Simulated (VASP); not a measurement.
Write the native input for VASP 6.6.1 that does the following.

```yaml
Task: single point
Functional: PBE
Potentials_or_basis: VASP PAW PBE potentials, release 64 (Nb_sv, N)
Cutoff: 520 eV
k_mesh: 2 × 2 × 2
Occupations: fermi-dirac, width 0.1 eV
Spin: no spin polarisation
Dipole_correction: no
Further_INCAR_settings: LREAL = Auto; ALGO = Normal; EDIFF = 1e-06; NBANDS = 120
```

The structure of Nb16N (a cell with a defect) lies in POSCAR:

```
Nb16N
1.0
    6.6000000000      0.0000000000      0.0000000000
    0.0000000000      6.6000000000      0.0000000000
    0.0000000000      0.0000000000      6.6000000000
Nb N
16 1
Direct
    0.0449177722      0.0072380663     -0.0002869027
    0.4547397807      0.0070752378     -0.0003048133
    0.0020399590      0.5072971862     -0.0002676383
    0.0019759713      0.0072685597      0.4997129273
    0.2498263965      0.2674730207      0.2599209985
    0.4976537735      0.5072177206     -0.0002649029
    0.4977007046      0.0072961870      0.4997041789
    0.7497993297      0.2504582428      0.2429670372
   -0.0063287781      0.5073609405      0.4997565820
    0.2498505028      0.7470671758      0.2599556805
    0.2498260150      0.2674272490      0.7395313015
    0.5060398268      0.5074084636      0.4997634666
    0.7498534123      0.7641172346      0.2428930759
    0.7498041021      0.2505049401      0.7565343578
    0.2498526816      0.7469889718      0.7394865020
    0.7498593271      0.7641507647      0.7566087238
    0.7498330228      0.0077629389     -0.0001739750
```

These files were run (other wordings do the same):

INCAR

```
PREC     = Accurate       # precision mode
ENCUT    = 520            # plane-wave cutoff, eV
EDIFF    = 1E-6           # SCF threshold, eV
ISMEAR   = -1             # smearing method
SIGMA    = 0.1            # smearing width, eV
LREAL    = Auto         
LASPH    = True           # aspherical terms in the spheres
NELM     = 80             # most SCF steps
ALGO     = Normal         # electronic algorithm
ISIF     = 2              # what is computed and relaxed
LWAVE    = False          # write WAVECAR
LCHARG   = False          # write CHGCAR
GGA      = PE             # functional
NBANDS   = 120            # bands
```

KPOINTS

```
regular mesh
0
Gamma
  2 2 2
```

Potentials or basis: VASP PAW PBE potentials, release 64 (Nb_sv, N).

The run is started by

```sh
$ cat potpaw_PBE.64/Nb_sv/POTCAR potpaw_PBE.64/N/POTCAR > POTCAR
$ mpirun -np 1 vasp_std > vasp.out
```

Results of the run:

```yaml
Pressure: 7.0 GPa
Largest_force: 0.068 eV/Å
Band_gap_on_the_k_mesh: zero (an odd number of electrons rules out a gap without spin polarisation)
```

Caveat: the k points lie up to 0.48 Å⁻¹ apart, too coarse for converged energies and pressures of a metal.

Wall time 7.1 min on 1 thread of Intel(R) Xeon(R) 6975P-C (Granite Rapids), on a shared host, peak memory 0.45 GiB.
